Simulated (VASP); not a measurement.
# Re3Hg (Pm-3n) in VASP: a series of runs

Runs on Re3Hg. Level: PBE. Tasks: single point, relaxation of cell and atoms.

Program: VASP 6.6.1. These are calculated values, not measurements. Logs are shortened: lines on timing, memory, paths and dates and some standing lists are left out, and cuts for length are marked.

### 1 The cell of the first run

It takes space group Pm-3n (No. 223, cubic). Conventional cell: a = 5.059 Å, b = 5.059 Å, c = 5.059 Å, α = 90.00°, β = 90.00°, γ = 90.00°. Within 3.3 Å of Re (site symmetry -4m2) lie 10 Re at 2.53 to 3.10 Å and 4 Hg at 2.83 Å. Hg (site symmetry m-3) has 12 Re at 2.83 Å within 3.7 Å.

### 2 Single point, PBE

The input, INCAR:

```
ALGO = Normal
EDIFF = 1E-6
ENCUT = 600
GGA = PE
GGA_COMPAT = False
ISIF = 2
ISMEAR = 0
LASPH = True
LCHARG = False
LREAL = False
LWAVE = False
NBANDS = 43
NELM = 120
PREC = Accurate
SIGMA = 0.2
```

The input, KPOINTS:

```
k-points
0
Gamma
  3 3 3
```

The input, POSCAR:

```
Re3Hg
1.0
    5.0585819617      0.0000000000      0.0000000000
    0.0000000000      5.0585819617      0.0000000000
    0.0000000000      0.0000000000      5.0585819617
Re Hg
6 2
Direct
    0.0000000000      0.5000000000      0.7500000000
    0.0000000000      0.5000000000      0.2500000000
    0.5000000000      0.2500000000      0.0000000000
    0.5000000000      0.7500000000      0.0000000000
    0.2500000000      0.0000000000      0.5000000000
    0.7500000000      0.0000000000      0.5000000000
    0.5000000000      0.5000000000      0.5000000000
    0.0000000000      0.0000000000      0.0000000000
```

Potentials or basis: VASP PAW PBE potentials, release 64 (Re, Hg).

Command:

```
$ cat potpaw_PBE.64/Re/POTCAR potpaw_PBE.64/Hg/POTCAR > POTCAR
$ mpirun -np 1 vasp_std > vasp.out
```

OUTCAR:

```text
EDIFF = 1E-6
   ENCUT = 600
   GGA = PE
   ISIF = 2
   ISMEAR = 0
   LASPH = True
   LREAL = False
   NELM = 120
   PREC = Accurate

 ion  position               nearest neighbor table
   1  0.000  0.500  0.750-   2 2.53   2 2.53   8 2.83   7 2.83   8 2.83   7 2.83   4 3.10   5 3.10
                             5 3.10   6 3.10   6 3.10   3 3.10   4 3.10   3 3.10
   2  0.000  0.500  0.250-   1 2.53   1 2.53   8 2.83   7 2.83   8 2.83   7 2.83   4 3.10   5 3.10
                             5 3.10   6 3.10   6 3.10   3 3.10   4 3.10   3 3.10
   3  0.500  0.250  0.000-   4 2.53   4 2.53   8 2.83   7 2.83   7 2.83   8 2.83   1 3.10   5 3.10
                             6 3.10   5 3.10   6 3.10   1 3.10   2 3.10   2 3.10
   4  0.500  0.750  0.000-   3 2.53   3 2.53   8 2.83   7 2.83   7 2.83   8 2.83   1 3.10   5 3.10
                             6 3.10   5 3.10   6 3.10   1 3.10   2 3.10   2 3.10
   5  0.250  0.000  0.500-   6 2.53   6 2.53   8 2.83   8 2.83   7 2.83   7 2.83   3 3.10   3 3.10
                             4 3.10   4 3.10   1 3.10   2 3.10   1 3.10   2 3.10
   6  0.750  0.000  0.500-   5 2.53   5 2.53   8 2.83   8 2.83   7 2.83   7 2.83   3 3.10   3 3.10
                             4 3.10   4 3.10   1 3.10   2 3.10   1 3.10   2 3.10
   7  0.500  0.500  0.500-   1 2.83   2 2.83   3 2.83   4 2.83   5 2.83   6 2.83   3 2.83   4 2.83
                             5 2.83   6 2.83   1 2.83   2 2.83
   8  0.000  0.000  0.000-   1 2.83   2 2.83   3 2.83   4 2.83   5 2.83   6 2.83   5 2.83   6 2.83
                             1 2.83   2 2.83   3 2.83   4 2.83

  LATTYP: Found a simple cubic cell.
 ALAT       =     5.0585819617

  Lattice vectors:

 A1 = (   5.0585819617,   0.0000000000,   0.0000000000)
 A2 = (   0.0000000000,   5.0585819617,   0.0000000000)
 A3 = (   0.0000000000,   0.0000000000,   5.0585819617)

Analysis of symmetry for initial positions (statically):
=====================================================================
 Subroutine PRICEL returns:
 Original cell was already a primitive cell.

 Routine SETGRP: Setting up the symmetry group for a
 simple cubic supercell.

 Subroutine GETGRP returns: Found 48 space group operations
 (whereof 24 operations were pure point group operations)
 out of a pool of 48 trial point group operations.

The static configuration has the point symmetry T_h .
 The point group associated with its full space group is O_h .

Analysis of symmetry for dynamics (positions and initial velocities):
=====================================================================
 Subroutine PRICEL returns:
 Original cell was already a primitive cell.

 Routine SETGRP: Setting up the symmetry group for a
 simple cubic supercell.

 Subroutine GETGRP returns: Found 48 space group operations
[... 105 lines left out ...]
   PSTRESS=    0.0 pullay stress
   NELECT =      66.0000    total number of electrons
   NUPDOWN=      -1.0000    fix difference up-down
   EMIN   =  10.00;   EMAX   =-10.00  energy-range for DOS
   EFERMI =   0.00;   METHOD = LEGACY
   ISMEAR =     0;   SIGMA  =   0.20  broadening in eV -4-tet -1-fermi 0-gaus
   EFERMI_NEDOS =   21; number of points for ismear=-14 and -15
   IALGO  =     38    algorithm
   IMIX   =      4    mixing-type and parameters
     AMIX     =   0.40;   BMIX     =  1.00
     AMIX_MAG =   1.60;   BMIX_MAG =  1.00
  volume/ion in A,a.u.               =      16.18       109.19
  Fermi-wavevector in a.u.,A,eV,Ry     =   1.307858  2.471494 23.272674  1.710493
  Thomas-Fermi vector in A             =   2.438564
   LORBIT       =      0    0 simple, 1 ext, 2 COOP (PROOUT), +10 PAW based schemes
   GGA     = PE    functional components
   LHFCALC =     F    Hartree Fock is set to
   AEXX    =    0.0000 exact exchange contribution
   IVDW    =     0    specifies the selected vdW correction
   LEPSILON=     F    determine dielectric tensor
   LRPA    =     F    only Hartree local field effects (RPA)
 non-spin polarized calculation
 Gauss-broadening in eV      SIGMA  =   0.20
  energy-cutoff  :      600.00
  volume of cell :      129.45
 maximum number of plane-waves:      4385
   NGX = 21   NGY = 21   NGZ = 21

 number of electron      66.0000005 magnetization

 Free energy of the ion-electron system (eV)
  ---------------------------------------------------
  ext. energy  EPLUGINS =         0.00000000
  ---------------------------------------------------
  free energy    TOTEN  =       -67.39183069 eV

  energy without entropy =      -67.19136621  energy(sigma->0) =      -67.29159845

 E-fermi :   7.4262     XC(G=0): -13.1618

 val. band max:        7.3963180361   @ k =   0.3333   0.3333   0.0000
 cond. band min:       7.4315575151   @ k =   0.0000   0.0000   0.0000
 fundamental gap:      0.0352394791
 Fermi energy:         7.4261881506

 k-point     1 :       0.0000    0.0000    0.0000
  band No.  band energies     occupation
      1      -3.5637      2.00000
      2      -1.6593      2.00000
      3      -1.6593      2.00000
      4      -1.0670      2.00000
      5      -1.0670      2.00000
      6      -1.0670      2.00000
[... 173 lines left out ...]
     42       8.9160      0.00000
     43       8.9774      0.00000

------------------------ aborting loop because EDIFF is reached ----------------------------------------

  FORCE on cell =-STRESS in cart. coord.  units (eV):
  Direction    XX          YY          ZZ          XY          YZ          ZX
  --------------------------------------------------------------------------------------
  -------------------------------------------------------------------------------------
  Total        0.4366395      0.4366395      0.4366395      0.0000000      0.0000000      0.0000000
  in kB        5.4043966      5.4043966      5.4043966      0.0000000      0.0000000      0.0000000
  external PRESSURE =       5.4043966 kB  Pullay stress =       0.0000000 kB

 VOLUME and BASIS-vectors are now :
 -----------------------------------------------------------------------------
  energy-cutoff  :      600.00
  volume of cell :      129.45
      direct lattice vectors                 reciprocal lattice vectors
     5.058581962  0.000000000  0.000000000     0.197683858  0.000000000  0.000000000
     0.000000000  5.058581962  0.000000000     0.000000000  0.197683858  0.000000000
     0.000000000  0.000000000  5.058581962     0.000000000  0.000000000  0.197683858

 POSITION                                       TOTAL-FORCE (eV/Angst)
 -----------------------------------------------------------------------------------
      0.00000      2.52929      3.79394        -0.000000     -0.000000     -0.000000
      0.00000      2.52929      1.26465         0.000000      0.000000      0.000000
      2.52929      1.26465      0.00000         0.000000      0.000000      0.000000
      2.52929      3.79394      0.00000        -0.000000     -0.000000     -0.000000
      1.26465      0.00000      2.52929        -0.000000     -0.000000     -0.000000
      3.79394      0.00000      2.52929         0.000000      0.000000      0.000000
      2.52929      2.52929      2.52929         0.000000     -0.000000      0.000000
      0.00000      0.00000      0.00000         0.000000     -0.000000      0.000000
 -----------------------------------------------------------------------------------
    total drift:                               -0.000000      0.000000     -0.000000

  FREE ENERGIE OF THE ION-ELECTRON SYSTEM (eV)
  ---------------------------------------------------
  free  energy   TOTEN  =       -67.3918306922 eV

  energy  without entropy=      -67.1913662056  energy(sigma->0) =      -67.29159845
```

stdout:

```text
POSCAR found type information on POSCAR ReHg
 POSCAR found :  2 types and       8 ions
 scaLAPACK will be used
 LDA part: xc-table for (Slater+PW92), standard interpolation
 POSCAR, INCAR and KPOINTS ok, starting setup
 FFT: planning ... GRIDC
 FFT: planning ... GRID_SOFT
 FFT: planning ... GRID
 WAVECAR not read
 entering main loop
```

Run time: 1.7 min. Hardware: 1 thread of Intel Xeon 8481C, shared host; peak memory 0.25 GiB.

What came out:

```
Free energy            : -67.3918 eV
Pressure               : 0.5 GPa
Band gap on the k mesh : zero (bands 33 and 34 overlap by 0.20 eV)
```

Caveat: the k points lie up to 0.41 Å⁻¹ apart; spin-orbit coupling is left out, which moves the levels of the heavy elements.

### 3 Single point, PBE

The input, INCAR:

```
SYSTEM = Re3Hg
ALGO = Normal ; EDIFF = 1E-6
ENCUT = 600 ; GGA = PE
GGA_COMPAT = .False. ; ISIF = 2
ISMEAR = 0 ; LASPH = .True.
LCHARG = .True. ; LELF = .True.
LREAL = .False. ; LVHAR = .True.
LWAVE = .False. ; NBANDS = 43
NELM = 120 ; PREC = Accurate
SIGMA = 0.2
```

The input, KPOINTS:

```
k-points
0
Gamma
  3 3 3
  0 0 0
```

The input, POSCAR:

```
Re3Hg
1.0
    5.0587250438      0.0000000000      0.0000000000
    0.0000000000      5.0587250438      0.0000000000
    0.0000000000      0.0000000000      5.0587250438
Re Hg
6 2
Direct
    0.2500000000      0.5000000000      0.0000000000
    0.7500000000      0.5000000000      0.0000000000
    0.0000000000      0.2500000000      0.5000000000
    0.0000000000      0.7500000000      0.5000000000
    0.5000000000      0.0000000000      0.2500000000
    0.5000000000      0.0000000000      0.7500000000
    0.0000000000      0.0000000000      0.0000000000
    0.5000000000      0.5000000000      0.5000000000
```

Potentials or basis: VASP PAW PBE potentials, release 64 (Re, Hg).

Command:

```
$ cat potpaw_PBE.64/Re/POTCAR potpaw_PBE.64/Hg/POTCAR > POTCAR
$ mpirun -np 1 vasp_std > vasp.out
```

Run time: 2 min. Hardware: 1 thread of Intel Xeon (Emerald Rapids), shared host; peak memory 0.25 GiB.

It converged, with:

| Item | Value |
| --- | --- |
| Free energy | -67.3919 eV |
| Pressure | 0.5 GPa |
| Band gap on the k mesh | zero (bands 33 and 34 overlap by 0.20 eV) |

Levels at points of the mesh, in eV from the Fermi level:
| k point | band 29 | band 30 | band 31 | band 32 | band 33 | band 34 | band 35 | band 36 |
| --- | --- | --- | --- | --- | --- | --- | --- | --- |
| (0.00, 0.00, 0.00) | -2.06 | -2.06 | 0.01 | 0.01 | 0.01 | 1.11 | 1.11 | 1.67 |

Caveat: the k points lie up to 0.41 Å⁻¹ apart; spin-orbit coupling is left out, which moves the levels of the heavy elements.

### 4 Relaxation of cell and atoms, PBE

This run uses another cell than the first one, of 18.50 Å³/atom.

The input, INCAR:

```
SYSTEM = Re3Hg
ALGO = Normal ; EDIFF = 1E-7
EDIFFG = -0.08 ; ENCUT = 600
GGA = PE ; GGA_COMPAT = .False.
IBRION = 2 ; ISIF = 3
ISMEAR = 0 ; LASPH = .True.
LCHARG = .False. ; LREAL = .False.
LWAVE = .False. ; NELM = 120
NELMIN = 4 ; NSW = 36
PREC = Accurate ; SIGMA = 0.2
```

KPOINTS is that of step 3.

The input, POSCAR:

```
Re3Hg
1.0
    5.2900000000      0.0000000000      0.0000000000
    0.0000000000      5.2900000000      0.0000000000
    0.0000000000      0.0000000000      5.2900000000
Re Hg
6 2
Direct
    0.0000000000      0.5000000000      0.7500000000
    0.0000000000      0.5000000000      0.2500000000
    0.5000000000      0.2500000000      0.0000000000
    0.5000000000      0.7500000000      0.0000000000
    0.2500000000      0.0000000000      0.5000000000
    0.7500000000      0.0000000000      0.5000000000
    0.5000000000      0.5000000000      0.5000000000
    0.0000000000      0.0000000000      0.0000000000
```

Potentials or basis: VASP PAW PBE potentials, release 64 (Re, Hg).

Command:

```
$ cat potpaw_PBE.64/Re/POTCAR potpaw_PBE.64/Hg/POTCAR > POTCAR
$ mpirun -np 1 vasp_std > vasp.out
```

OUTCAR:

```text
SYSTEM = Re3Hg
   EDIFF = 1E-7
   EDIFFG = -0.08
   ENCUT = 600
   GGA = PE
   IBRION = 2
   ISIF = 3
   ISMEAR = 0
   LASPH = .True.
   LREAL = .False.
   NELM = 120
   NELMIN = 4
   NSW = 36
   PREC = Accurate

 ion  position               nearest neighbor table
   1  0.000  0.500  0.750-   2 2.65   2 2.65   8 2.96   7 2.96   8 2.96   7 2.96   4 3.24   5 3.24
                             5 3.24   6 3.24   6 3.24   3 3.24   4 3.24   3 3.24
   2  0.000  0.500  0.250-   1 2.65   1 2.65   8 2.96   7 2.96   8 2.96   7 2.96   4 3.24   5 3.24
                             5 3.24   6 3.24   6 3.24   3 3.24   4 3.24   3 3.24
   3  0.500  0.250  0.000-   4 2.65   4 2.65   8 2.96   7 2.96   7 2.96   8 2.96   1 3.24   5 3.24
                             6 3.24   5 3.24   6 3.24   1 3.24   2 3.24   2 3.24
   4  0.500  0.750  0.000-   3 2.65   3 2.65   8 2.96   7 2.96   7 2.96   8 2.96   1 3.24   5 3.24
                             6 3.24   5 3.24   6 3.24   1 3.24   2 3.24   2 3.24
   5  0.250  0.000  0.500-   6 2.65   6 2.65   8 2.96   8 2.96   7 2.96   7 2.96   3 3.24   3 3.24
                             4 3.24   4 3.24   1 3.24   2 3.24   1 3.24   2 3.24
   6  0.750  0.000  0.500-   5 2.65   5 2.65   8 2.96   8 2.96   7 2.96   7 2.96   3 3.24   3 3.24
                             4 3.24   4 3.24   1 3.24   2 3.24   1 3.24   2 3.24
   7  0.500  0.500  0.500-   1 2.96   2 2.96   3 2.96   4 2.96   5 2.96   6 2.96   3 2.96   4 2.96
                             5 2.96   6 2.96   1 2.96   2 2.96
   8  0.000  0.000  0.000-   1 2.96   2 2.96   3 2.96   4 2.96   5 2.96   6 2.96   5 2.96   6 2.96
                             1 2.96   2 2.96   3 2.96   4 2.96

  LATTYP: Found a simple cubic cell.
 ALAT       =     5.2900000000

  Lattice vectors:

 A1 = (   5.2900000000,   0.0000000000,   0.0000000000)
 A2 = (   0.0000000000,   5.2900000000,   0.0000000000)
 A3 = (   0.0000000000,   0.0000000000,   5.2900000000)
[... 178 lines left out ...]
  Total      -23.7511804    -23.7511804    -23.7511804      0.0000000     -0.0000000     -0.0000000
  in kB     -257.0566029   -257.0566029   -257.0566029      0.0000000     -0.0000000     -0.0000000
  external PRESSURE =    -257.0566029 kB  Pullay stress =       0.0000000 kB
[... 29 lines left out ...]
--------------------------------------- Ionic step        2  -------------------------------------------

 number of electron      66.0000000 magnetization

 E-fermi :  12.4433     XC(G=0): -15.0671

 val. band max:       12.3649167981   @ k =   0.3333   0.0000   0.0000
 cond. band min:      12.4614846455   @ k =   0.3333   0.0000   0.0000
 fundamental gap:      0.0965678473
 Fermi energy:        12.4432523046

 k-point     1 :       0.0000    0.0000    0.0000
  band No.  band energies     occupation
      1      -2.0289      2.00000
      2       0.0285      2.00000
      3       0.0285      2.00000
      4       1.0000      2.00000
      5       1.0000      2.00000
      6       1.0000      2.00000
[... 282 lines left out ...]
--------------------------------------- Ionic step        5  -------------------------------------------

 number of electron      66.0000000 magnetization

 Free energy of the ion-electron system (eV)
  ---------------------------------------------------
  ext. energy  EPLUGINS =         0.00000000
  ---------------------------------------------------
  free energy    TOTEN  =       -67.39423881 eV

  energy without entropy =      -67.19371439  energy(sigma->0) =      -67.29397660

 E-fermi :   7.3987     XC(G=0): -13.1500

 val. band max:        7.3698555171   @ k =   0.3333   0.3333   0.0000
 cond. band min:       7.4050418806   @ k =   0.0000   0.0000   0.0000
 fundamental gap:      0.0351863635
 Fermi energy:         7.3986623969

 k-point     1 :       0.0000    0.0000    0.0000
  band No.  band energies     occupation
      1      -3.5708      2.00000
      2      -1.6698      2.00000
      3      -1.6698      2.00000
      4      -1.0797      2.00000
      5      -1.0797      2.00000
      6      -1.0797      2.00000
[... 192 lines left out ...]
  FREE ENERGIE OF THE ION-ELECTRON SYSTEM (eV)
  ---------------------------------------------------
  free  energy   TOTEN  =       -67.3942388075 eV

  energy  without entropy=      -67.1937143932  energy(sigma->0) =      -67.29397660

 reached required accuracy - stopping structural energy minimisation
```

OSZICAR:

```text
N       E                     dE             d eps       ncg     rms          rms(c)
DAV:   1     0.125284442965E+04    0.12528E+04   -0.24964E+04   480   0.214E+03
DAV:   2     0.132208467691E+03   -0.11206E+04   -0.10805E+04   564   0.150E+03
DAV:   3    -0.349286618548E+02   -0.16714E+03   -0.15733E+03   596   0.788E+02
[... 122 lines left out ...]
DAV:   5    -0.673942331903E+02    0.80818E-04   -0.45000E-04   560   0.256E-01    0.145E-01
DAV:   6    -0.673942364063E+02   -0.32160E-05   -0.87416E-05   584   0.115E-01    0.357E-02
DAV:   7    -0.673942384843E+02   -0.20780E-05   -0.15008E-05   586   0.360E-02    0.143E-02
DAV:   8    -0.673942388649E+02   -0.38061E-06   -0.23056E-06   448   0.110E-02    0.326E-03
DAV:   9    -0.673942388075E+02    0.57403E-07   -0.53384E-07   297   0.891E-03
   5 F= -.67394239E+02 E0= -.67293977E+02  d E =-.167497E+01
```

CONTCAR:

```text
Re3Hg
   1.00000000000000
     5.0621465008098561   -0.0000000000000000   -0.0000000000000000
     0.0000000000000000    5.0621465008098561   -0.0000000000000000
     0.0000000000000000   -0.0000000000000000    5.0621465008098561
  Re              Hg
     6     2
Direct
     0.0000000000000000    0.5000000000000000    0.7500000000000000
     0.0000000000000000    0.5000000000000000    0.2500000000000000
     0.5000000000000000    0.2500000000000000    0.0000000000000000
     0.5000000000000000    0.7500000000000000    0.0000000000000000
     0.2500000000000000    0.0000000000000000    0.5000000000000000
     0.7500000000000000    0.0000000000000000    0.5000000000000000
     0.5000000000000000    0.5000000000000000    0.5000000000000000
     0.0000000000000000    0.0000000000000000    0.0000000000000000

  0.00000000E+00  0.00000000E+00  0.00000000E+00
  0.00000000E+00  0.00000000E+00  0.00000000E+00
  0.00000000E+00  0.00000000E+00  0.00000000E+00
  0.00000000E+00  0.00000000E+00  0.00000000E+00
  0.00000000E+00  0.00000000E+00  0.00000000E+00
  0.00000000E+00  0.00000000E+00  0.00000000E+00
  0.00000000E+00  0.00000000E+00  0.00000000E+00
  0.00000000E+00  0.00000000E+00  0.00000000E+00
```

Wall time 9.8 min (1 thread of Intel Xeon 8481C, shared host); peak memory 0.29 GiB.

What came out:

```yaml
Free_energy: -67.3942 eV
Relaxed_volume: 16.21 Å³/atom
Relaxed_cell: a = 5.062 Å, b = 5.062 Å, c = 5.062 Å, α = 90.00°, β = 90.00°, γ = 90.00°
Space_group_after_relaxing_to_0.1_Å: Pm-3n (No. 223)
Pressure_after_relaxing: 0.0 GPa
Band_gap_on_the_k_mesh: zero (bands 33 and 34 overlap by 0.20 eV)
```

Final structure:
```cif
data_structure
_symmetry_space_group_name_H-M 'P 1'
_symmetry_Int_Tables_number 1
_cell_length_a 5.0621
_cell_length_b 5.0621
_cell_length_c 5.0621
_cell_angle_alpha 90.000
_cell_angle_beta 90.000
_cell_angle_gamma 90.000
_cell_volume 129.72
loop_
_atom_site_label
_atom_site_type_symbol
_atom_site_fract_x
_atom_site_fract_y
_atom_site_fract_z
_atom_site_occupancy
Re1 Re 0.00000 0.50000 0.75000 1
Re2 Re 0.00000 0.50000 0.25000 1
Re3 Re 0.50000 0.25000 0.00000 1
Re4 Re 0.50000 0.75000 0.00000 1
Re5 Re 0.25000 0.00000 0.50000 1
Re6 Re 0.75000 0.00000 0.50000 1
Hg1 Hg 0.50000 0.50000 0.50000 1
Hg2 Hg 0.00000 0.00000 0.00000 1
```

Caveat: the k points lie up to 0.41 Å⁻¹ apart in the final cell; spin-orbit coupling is left out, which moves the levels of the heavy elements.

The gap in the log of VASP goes by the Fermi energy; the results here count the filled bands.